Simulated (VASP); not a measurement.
Input of a VASP 6.6.1 run:

File POSCAR:

```
TiTe
1.0
    0.0000000000      3.1036843596      3.1036843596
    3.1036843596      0.0000000000      3.1036843596
    3.1036843596      3.1036843596      0.0000000000
Ti Te
1 1
Direct
    0.0000000000      0.0000000000      0.0000000000
    0.2500000000      0.2500000000      0.2500000000
```

Contents of INCAR.step1:

```
ALGO = Normal
EDIFF = 1E-5
ENCUT = 520
GGA = PE
ISIF = 2
ISMEAR = -1
LASPH = T
LCHARG = F
LREAL = F
LWAVE = T
NBANDS = 16
NELM = 100
PREC = Accurate
SIGMA = 0.05
```

The input INCAR.step2:

```
AEXX = 0.25
ALGO = Normal
EDIFF = 1E-6
ENCUT = 520
GGA = PE
HFSCREEN = 0.3
ISIF = 2
ISMEAR = -1
ISTART = 1
LASPH = T
LCHARG = F
LHFCALC = T
LREAL = F
LWAVE = F
NBANDS = 16
NELM = 100
PREC = Accurate
PRECFOCK = Normal
SIGMA = 0.05
```

KPOINTS

```
k-points
0
Gamma
  4 4 4
```

Potentials or basis: VASP PAW PBE potentials, release 64 (Ti_sv, Te).

Launch:

```bash
$ cat potpaw_PBE.64/Ti_sv/POTCAR potpaw_PBE.64/Te/POTCAR > POTCAR
$ cp INCAR.step1 INCAR
$ mpirun -np 1 vasp_std > vasp.out
$ cp INCAR.step2 INCAR
$ mpirun -np 1 vasp_std > vasp.out
```

Task: What does it give for the band gap on the k mesh?

Result: Zero (bands 9 and 10 overlap by 0.57 eV).

Task: Estimate the pressure.

Result: -0.2 GPa.

Caveat: the k points lie up to 0.44 Å⁻¹ apart, too coarse for converged energies and pressures of a metal; the PAW data sets were made with another functional, which shifts forces and pressure a little; spin-orbit coupling is left out, which moves the levels of the heavy elements.

Cost: the VASP run behind this (2 atoms in its input) took 21 min (wall time) on one MPI rank of AMD EPYC 7R13 (Zen 3). The host was shared with other jobs, which can slow a run.
